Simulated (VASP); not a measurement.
# Zr3AlN3 in VASP: further runs, part 2 of 2

VASP 6.6.1. Earlier steps stand in the parts before.

## 3. Relaxation of cell and atoms, PBE

This run uses another cell than the first one, of 14.52 Å³/atom.

Contents of INCAR:

```
SYSTEM = Zr3AlN3
  PREC = Accurate
  ENCUT = 600
  EDIFF = 1E-7
  ISMEAR = 0
  SIGMA = 0.15
  LREAL = .FALSE.
  LASPH = .TRUE.
  NELM = 120
  ALGO = Normal
  ISIF = 3
  LWAVE = .FALSE.
  LCHARG = .FALSE.
  GGA = PE
  IBRION = 2
  NSW = 36
  EDIFFG = -0.08
  GGA_COMPAT = .FALSE.
  NELMIN = 4
```

Contents of KPOINTS:

```
regular mesh
0
G
  3 3 3
  0 0 0
```

Contents of POSCAR:

```
Zr3AlN3
1.0
    4.6670463900      0.0000000000      0.0000000000
    0.0000000000      4.6670463900      0.0000000000
    0.0000000000      0.0000000000      4.6670463900
Zr Al N
3 1 3
Direct
    0.5000000000      0.5000000000      0.0000000000
    0.0000000000      0.5000000000      0.5000000000
    0.5000000000      0.0000000000      0.5000000000
    0.5000000000      0.5000000000      0.5000000000
    0.5000000000      0.0000000000      0.0000000000
    0.0000000000      0.5000000000      0.0000000000
    0.0000000000      0.0000000000      0.5000000000
```

Potentials or basis: VASP PAW PBE potentials, release 64 (Zr_sv, Al, N).

Launch:

```
$ cat potpaw_PBE.64/Zr_sv/POTCAR potpaw_PBE.64/Al/POTCAR potpaw_PBE.64/N/POTCAR > POTCAR
$ mpirun -np 1 vasp_std > vasp.out
```

OUTCAR:

```text
SYSTEM = Zr3AlN3
   PREC = Accurate
   ENCUT = 600
   EDIFF = 1E-7
   ISMEAR = 0
   LREAL = .FALSE.
   LASPH = .TRUE.
   NELM = 120
   ISIF = 3
   GGA = PE
   IBRION = 2
   NSW = 36
   EDIFFG = -0.08
   NELMIN = 4

 ion  position               nearest neighbor table
   1  0.500  0.500  0.000-   4 2.33   5 2.33   6 2.33   4 2.33   5 2.33   6 2.33   3 3.30   3 3.30
                             3 3.30   2 3.30   3 3.30   2 3.30   2 3.30   2 3.30
   2  0.000  0.500  0.500-   4 2.33   6 2.33   7 2.33   6 2.33   7 2.33   4 2.33   3 3.30   3 3.30
                             1 3.30   1 3.30   3 3.30   1 3.30   1 3.30   3 3.30
   3  0.500  0.000  0.500-   4 2.33   5 2.33   7 2.33   5 2.33   4 2.33   7 2.33   2 3.30   1 3.30
                             2 3.30   1 3.30   1 3.30   2 3.30   1 3.30   2 3.30
   4  0.500  0.500  0.500-   1 2.33   2 2.33   3 2.33   1 2.33   3 2.33   2 2.33
   5  0.500  0.000  0.000-   1 2.33   3 2.33   3 2.33   1 2.33
   6  0.000  0.500  0.000-   1 2.33   2 2.33   2 2.33   1 2.33
   7  0.000  0.000  0.500-   2 2.33   3 2.33   2 2.33   3 2.33

  LATTYP: Found a simple cubic cell.
 ALAT       =     4.6670463900

  Lattice vectors:

 A1 = (   4.6670463900,   0.0000000000,   0.0000000000)
 A2 = (   0.0000000000,   4.6670463900,   0.0000000000)
 A3 = (   0.0000000000,   0.0000000000,   4.6670463900)

Analysis of symmetry for initial positions (statically):
=====================================================================
 Subroutine PRICEL returns:
 Original cell was already a primitive cell.

 Routine SETGRP: Setting up the symmetry group for a
 simple cubic supercell.

 Subroutine GETGRP returns: Found 48 space group operations
 (whereof 48 operations were pure point group operations)
 out of a pool of 48 trial point group operations.

The static configuration has the point symmetry O_h .

Analysis of symmetry for dynamics (positions and initial velocities):
=====================================================================
 Subroutine PRICEL returns:
 Original cell was already a primitive cell.

 Routine SETGRP: Setting up the symmetry group for a
 simple cubic supercell.

 Subroutine GETGRP returns: Found 48 space group operations
[... 105 lines left out ...]
   EMIN   =  10.00;   EMAX   =-10.00  energy-range for DOS
   EFERMI =   0.00;   METHOD = LEGACY
   ISMEAR =     0;   SIGMA  =   0.15  broadening in eV -4-tet -1-fermi 0-gaus
   EFERMI_NEDOS =   21; number of points for ismear=-14 and -15
   IALGO  =     38    algorithm
   IMIX   =      4    mixing-type and parameters
     AMIX     =   0.40;   BMIX     =  1.00
     AMIX_MAG =   1.60;   BMIX_MAG =  1.00
  volume/ion in A,a.u.               =      14.52        98.00
  Fermi-wavevector in a.u.,A,eV,Ry     =   1.325859  2.505510 23.917705  1.757902
  Thomas-Fermi vector in A             =   2.455289
   LORBIT       =      0    0 simple, 1 ext, 2 COOP (PROOUT), +10 PAW based schemes
   GGA     = PE    functional components
   LHFCALC =     F    Hartree Fock is set to
   AEXX    =    0.0000 exact exchange contribution
   IVDW    =     0    specifies the selected vdW correction
   LEPSILON=     F    determine dielectric tensor
   LRPA    =     F    only Hartree local field effects (RPA)
 conjugate gradient relaxation of ions
 non-spin polarized calculation
 Gauss-broadening in eV      SIGMA  =   0.15
  energy-cutoff  :      600.00
  volume of cell :      101.65
 maximum number of plane-waves:      3422
 NGX is ok and might be reduce to    40

--------------------------------------- Ionic step        1  -------------------------------------------

 number of electron      54.0000007 magnetization

 Free energy of the ion-electron system (eV)
  ---------------------------------------------------
  ext. energy  EPLUGINS =         0.00000000
  ---------------------------------------------------
  free energy    TOTEN  =       -52.78772590 eV

  energy without entropy =      -52.73220499  energy(sigma->0) =      -52.75996544

------------------------ aborting loop because EDIFF is reached ----------------------------------------

  FORCE on cell =-STRESS in cart. coord.  units (eV):
  Direction    XX          YY          ZZ          XY          YZ          ZX
  --------------------------------------------------------------------------------------
  -------------------------------------------------------------------------------------
  Total       12.0909584     12.0909584     12.0909584      0.0000000     -0.0000000      0.0000000
  in kB      190.5657967    190.5657967    190.5657967      0.0000000     -0.0000000      0.0000000
  external PRESSURE =     190.5657967 kB  Pullay stress =       0.0000000 kB
[... 69 lines left out ...]
--------------------------------------- Ionic step        3  -------------------------------------------

 number of electron      53.9999995 magnetization

 Free energy of the ion-electron system (eV)
  ---------------------------------------------------
  ext. energy  EPLUGINS =         0.00000000
  ---------------------------------------------------
  free energy    TOTEN  =       -53.47464376 eV

  energy without entropy =      -53.41246953  energy(sigma->0) =      -53.44355665

 E-fermi :   5.7961     XC(G=0): -10.5832

 val. band max:        5.7420999470   @ k =   0.3333   0.3333   0.3333
 cond. band min:       5.9509268868   @ k =   0.0000   0.0000   0.0000
 fundamental gap:      0.2088269398
 Fermi energy:         5.7960957687

 k-point     1 :       0.0000    0.0000    0.0000
  band No.  band energies     occupation
      1     -42.1547      2.00000
      2     -42.0887      2.00000
      3     -42.0887      2.00000
      4     -20.4736      2.00000
      5     -20.4736      2.00000
      6     -20.4736      2.00000
[... 163 lines left out ...]
  FREE ENERGIE OF THE ION-ELECTRON SYSTEM (eV)
  ---------------------------------------------------
  free  energy   TOTEN  =       -53.4746437583 eV

  energy  without entropy=      -53.4124695348  energy(sigma->0) =      -53.44355665

 reached required accuracy - stopping structural energy minimisation
```

OSZICAR:

```text
N       E                     dE             d eps       ncg     rms          rms(c)
DAV:   1     0.536123190948E+03    0.53612E+03   -0.31511E+04   264   0.186E+03
DAV:   2    -0.825221416084E+01   -0.54438E+03   -0.53657E+03   288   0.488E+02
DAV:   3    -0.566369524743E+02   -0.48385E+02   -0.47533E+02   440   0.120E+02
[... 43 lines left out ...]
DAV:   9    -0.534746346492E+02    0.53800E-04   -0.14606E-04   416   0.870E-02    0.204E-02
DAV:  10    -0.534746413887E+02   -0.67395E-05   -0.16821E-05   392   0.208E-02    0.117E-02
DAV:  11    -0.534746423581E+02   -0.96940E-06   -0.30481E-06   376   0.912E-03    0.608E-03
DAV:  12    -0.534746436777E+02   -0.13196E-05   -0.61681E-07   288   0.515E-03    0.150E-03
DAV:  13    -0.534746437583E+02   -0.80633E-07   -0.45002E-08   176   0.181E-03
   3 F= -.53474644E+02 E0= -.53443557E+02  d E =-.686918E+00
```

CONTCAR:

```text
Zr3AlN3
   1.00000000000000
     4.8577000190694548    0.0000000000000000    0.0000000000000000
     0.0000000000000000    4.8577000190694548   -0.0000000000000000
     0.0000000000000000   -0.0000000000000000    4.8577000190694548
  Zr              Al              N
     3     1     3
Direct
     0.5000000000000000    0.5000000000000000    0.0000000000000000
     0.0000000000000000    0.5000000000000000    0.5000000000000000
     0.5000000000000000    0.0000000000000000    0.5000000000000000
     0.5000000000000000    0.5000000000000000    0.5000000000000000
     0.5000000000000000    0.0000000000000000    0.0000000000000000
     0.0000000000000000    0.5000000000000000    0.0000000000000000
     0.0000000000000000    0.0000000000000000    0.5000000000000000

  0.00000000E+00  0.00000000E+00  0.00000000E+00
  0.00000000E+00  0.00000000E+00  0.00000000E+00
  0.00000000E+00  0.00000000E+00  0.00000000E+00
  0.00000000E+00  0.00000000E+00  0.00000000E+00
  0.00000000E+00  0.00000000E+00  0.00000000E+00
  0.00000000E+00  0.00000000E+00  0.00000000E+00
  0.00000000E+00  0.00000000E+00  0.00000000E+00
```

Wall time 1.7 min (1 thread of Intel Xeon 8481C, shared host); peak memory 0.25 GiB.

Results:

```yaml
Free_energy: -53.4746 eV
Relaxed_volume: 16.38 Å³/atom
Relaxed_cell: a = 4.858 Å, b = 4.858 Å, c = 4.858 Å, α = 90.00°, β = 90.00°, γ = 90.00°
Space_group_after_relaxing_to_0.1_Å: Pm-3m (No. 221)
Energy_gained_by_relaxing: 98.1 meV/atom
Ionic_steps: 3
Pressure_after_relaxing: -0.3 GPa
Band_gap_on_the_k_mesh: zero (bands 27 and 28 overlap by 0.21 eV)
```

The path:
```
step  energy change (eV)  largest force (eV/Å)  pressure (GPa)  volume (Å³)
   1              0.0000                0.0000           19.06       101.65
   2             -0.0525                0.0000          -12.36       129.24
   3             -0.6869                0.0000           -0.29       114.63
```

Final structure:
```xyz
7
Lattice="4.8577 0.0000 0.0000 0.0000 4.8577 0.0000 0.0000 0.0000 4.8577" Properties=species:S:1:pos:R:3 pbc="T T T"
Zr    2.4289    2.4289    0.0000
Zr    0.0000    2.4289    2.4289
Zr    2.4289    0.0000    2.4289
Al    2.4289    2.4289    2.4289
N     2.4289    0.0000    0.0000
N     0.0000    2.4289    0.0000
N     0.0000    0.0000    2.4289
```

Caveat: the k points lie up to 0.43 Å⁻¹ apart in the final cell.

## 4. Single point, PBE

This run uses another cell than the first one, of 13.15 Å³/atom.

Contents of INCAR:

```
SYSTEM = Zr3AlN3
PREC = Accurate
ENCUT = 600
EDIFF = 1E-6
ISMEAR = 0
SIGMA = 0.15
LREAL = .False.
LASPH = .True.
NELM = 120
ALGO = Normal
ISIF = 2
LWAVE = .False.
LCHARG = .True.
GGA = PE
LELF = .True.
LVHAR = .True.
NBANDS = 36
GGA_COMPAT = .False.
```

Contents of KPOINTS:

```
Automatic mesh
0
Gamma
  3 3 3
  0 0 0
```

Contents of POSCAR:

```
Zr3AlN3
1.0
    3.1929780291      1.8434667260      2.6063554135
   -3.1929780291      1.8434667260      2.6063554135
    0.0000000000     -3.6869334478      2.6063554163
Zr Al N
3 1 3
Direct
    0.0000000000      0.0000000000      0.5000000000
    0.5000000000      0.0000000000      0.0000000000
    0.0000000000      0.5000000000      0.0000000000
    0.5000000000      0.5000000000      0.5000000000
    0.5000000000      0.5000000000      0.0000000000
    0.0000000000      0.5000000000      0.5000000000
    0.5000000000      0.0000000000      0.5000000000
```

Potentials or basis: VASP PAW PBE potentials, release 64 (Zr_sv, Al, N).

Launch:

```
$ cat potpaw_PBE.64/Zr_sv/POTCAR potpaw_PBE.64/Al/POTCAR potpaw_PBE.64/N/POTCAR > POTCAR
$ mpirun -np 1 vasp_std > vasp.out
```

OUTCAR:

```text
SYSTEM = Zr3AlN3
   PREC = Accurate
   ENCUT = 600
   EDIFF = 1E-6
   ISMEAR = 0
   LREAL = .False.
   LASPH = .True.
   NELM = 120
   ISIF = 2
   GGA = PE

 ion  position               nearest neighbor table
   1  0.000  0.000  0.500-   6 2.26   7 2.26   6 2.26   7 2.26   2 3.19   3 3.19   3 3.19   2 3.19
                             4 3.19   4 3.19   2 3.19   3 3.19   2 3.19   3 3.19   4 3.19   4 3.19
   2  0.500  0.000  0.000-   7 2.26   7 2.26   5 2.26   5 2.26   1 3.19   4 3.19   4 3.19   1 3.19
                             3 3.19   3 3.19   1 3.19   1 3.19   4 3.19   4 3.19   3 3.19   3 3.19
   3  0.000  0.500  0.000-   6 2.26   6 2.26   5 2.26   5 2.26   1 3.19   1 3.19   4 3.19   4 3.19
                             2 3.19   2 3.19   4 3.19   1 3.19   1 3.19   4 3.19   2 3.19   2 3.19
   4  0.500  0.500  0.500-   5 2.26   5 2.26   7 2.26   6 2.26   7 2.26   6 2.26   2 3.19   2 3.19
                             3 3.19   3 3.19   1 3.19   1 3.19   3 3.19   2 3.19   3 3.19   2 3.19
   5  0.500  0.500  0.000-   4 2.26   4 2.26   2 2.26   3 2.26   2 2.26   3 2.26
   6  0.000  0.500  0.500-   3 2.26   3 2.26   4 2.26   1 2.26   1 2.26   4 2.26
   7  0.500  0.000  0.500-   2 2.26   2 2.26   4 2.26   1 2.26   4 2.26   1 2.26

  LATTYP: Found a trigonal (rhomboedric) cell.
 ALAT       =     4.5151485918
 COS(alpha) =    -0.0001790681

  Lattice vectors:

 A1 = (   3.1929780291,   1.8434667260,   2.6063554135)
 A2 = (  -3.1929780291,   1.8434667260,   2.6063554135)
 A3 = (   0.0000000000,  -3.6869334478,   2.6063554163)

Analysis of symmetry for initial positions (statically):
=====================================================================
 Subroutine PRICEL returns:
 Original cell was already a primitive cell.

 Routine SETGRP: Setting up the symmetry group for a
 trigonal (rhombohedral) supercell.

 Subroutine GETGRP returns: Found 12 space group operations
 (whereof 12 operations were pure point group operations)
 out of a pool of 12 trial point group operations.

The static configuration has the point symmetry D_3d.

Analysis of symmetry for dynamics (positions and initial velocities):
=====================================================================
 Subroutine PRICEL returns:
 Original cell was already a primitive cell.
[... 127 lines left out ...]
   IVDW    =     0    specifies the selected vdW correction
   LEPSILON=     F    determine dielectric tensor
   LRPA    =     F    only Hartree local field effects (RPA)
 non-spin polarized calculation
 Gauss-broadening in eV      SIGMA  =   0.15
  energy-cutoff  :      600.00
  volume of cell :       92.05
 maximum number of plane-waves:      3085
   NGX = 19   NGY = 19   NGZ = 19

 number of electron      54.0000006 magnetization

 Free energy of the ion-electron system (eV)
  ---------------------------------------------------
  ext. energy  EPLUGINS =         0.00000000
  ---------------------------------------------------
  free energy    TOTEN  =       -61.67184648 eV

  energy without entropy =      -61.60289114  energy(sigma->0) =      -61.63736881

 E-fermi :  10.5230     XC(G=0): -11.8737

 val. band max:       10.4778653666   @ k =   0.3333   0.3333   0.3333
 cond. band min:      10.6615373478   @ k =  -0.3333   0.3333   0.0000
 fundamental gap:      0.1836719812
 Fermi energy:        10.5230058672

 k-point     1 :       0.0000    0.0000    0.0000
  band No.  band energies     occupation
      1     -38.3492      2.00000
      2     -38.1903      2.00000
      3     -38.1903      2.00000
      4     -16.7893      2.00000
      5     -16.7893      2.00000
      6     -16.7892      2.00000
[... 223 lines left out ...]
     35      14.8127      0.00000
     36      15.3032      0.00000

------------------------ aborting loop because EDIFF is reached ----------------------------------------

  FORCE on cell =-STRESS in cart. coord.  units (eV):
  Direction    XX          YY          ZZ          XY          YZ          ZX
  --------------------------------------------------------------------------------------
  -------------------------------------------------------------------------------------
  Total       -0.0262361     -0.0262361     -0.0015623     -0.0000000      0.0000000      0.0000000
  in kB       -0.4566611     -0.4566611     -0.0271923     -0.0000000      0.0000000      0.0000000
  external PRESSURE =      -0.3135048 kB  Pullay stress =       0.0000000 kB

 VOLUME and BASIS-vectors are now :
 -----------------------------------------------------------------------------
  energy-cutoff  :      600.00
  volume of cell :       92.05
      direct lattice vectors                 reciprocal lattice vectors
     3.192978029  1.843466726  2.606355414     0.156593624  0.090409371  0.127892509
    -3.192978029  1.843466726  2.606355414    -0.156593624  0.090409371  0.127892509
     0.000000000 -3.686933448  2.606355416     0.000000000 -0.180818742  0.127892509

 POSITION                                       TOTAL-FORCE (eV/Angst)
 -----------------------------------------------------------------------------------
      0.00000     -1.84347      1.30318         0.000000      0.000000     -0.000000
      1.59649      0.92173      1.30318         0.000000     -0.000000      0.000000
     -1.59649      0.92173      1.30318         0.000000     -0.000000      0.000000
      0.00000      0.00000      3.90953        -0.000000     -0.000000     -0.000000
      0.00000      1.84347      2.60636        -0.000000     -0.000000      0.000000
     -1.59649     -0.92173      2.60636        -0.000000     -0.000000     -0.000000
      1.59649     -0.92173      2.60636        -0.000000      0.000000     -0.000000
 -----------------------------------------------------------------------------------
    total drift:                                0.000000      0.000000     -0.000000

  FREE ENERGIE OF THE ION-ELECTRON SYSTEM (eV)
  ---------------------------------------------------
  free  energy   TOTEN  =       -61.6718464831 eV

  energy  without entropy=      -61.6028911386  energy(sigma->0) =      -61.63736881
```

Wall time 27 s (1 thread of Intel Xeon 8481C, shared host); peak memory 0.21 GiB.

What came out:

| Property | Result |
| --- | --- |
| Free energy | -61.6718 eV |
| Pressure | 0.0 GPa |
| Band gap on the k mesh | zero (bands 27 and 28 overlap by 2.28 eV) |

Levels at points of the mesh, in eV from the Fermi level:
```csv
k point,band 25,band 26,band 27,band 28,band 29,band 30,band 31,band 32
"(0.00, 0.00, 0.00)",-2.56,-2.14,-2.14,-2.14,-0.93,1.34,1.34,1.34
```

Caveat: the k points lie up to 0.46 Å⁻¹ apart, too coarse for converged energies and pressures of a metal.

## 5. Summary

| task | cell | gap on the mesh (eV) | pressure (GPa) | relaxed volume (Å³/atom) |
| --- | --- | --- | --- | --- |
| relaxation of cell and atoms | relaxed from a = 4.908 Å, 7 atoms, atomic positions A | none | -0.4 | 13.18 |
| relaxation of cell and atoms | relaxed from a = 4.667 Å, 7 atoms, atomic positions B | none | -0.3 | 16.38 |
| single point | a = 4.515 Å, 7 atoms, atomic positions A | none | 0.0 | - |

Alike in all rows: level PBE; potentials or basis VASP PAW PBE potentials, release 64 (Zr_sv, Al, N); no spin polarisation; k mesh 3 × 3 × 3; cutoff (eV) 600; smearing gaussian 0.15 eV.

Caveats: all runs use coarse meshes; the volume moved by over 15 % at a fixed basis, so the end points are rough (at least some runs).

Absolute energies hang on the potentials; compare differences alone.

The gap in the log of VASP goes by the Fermi energy; the results here count the filled bands.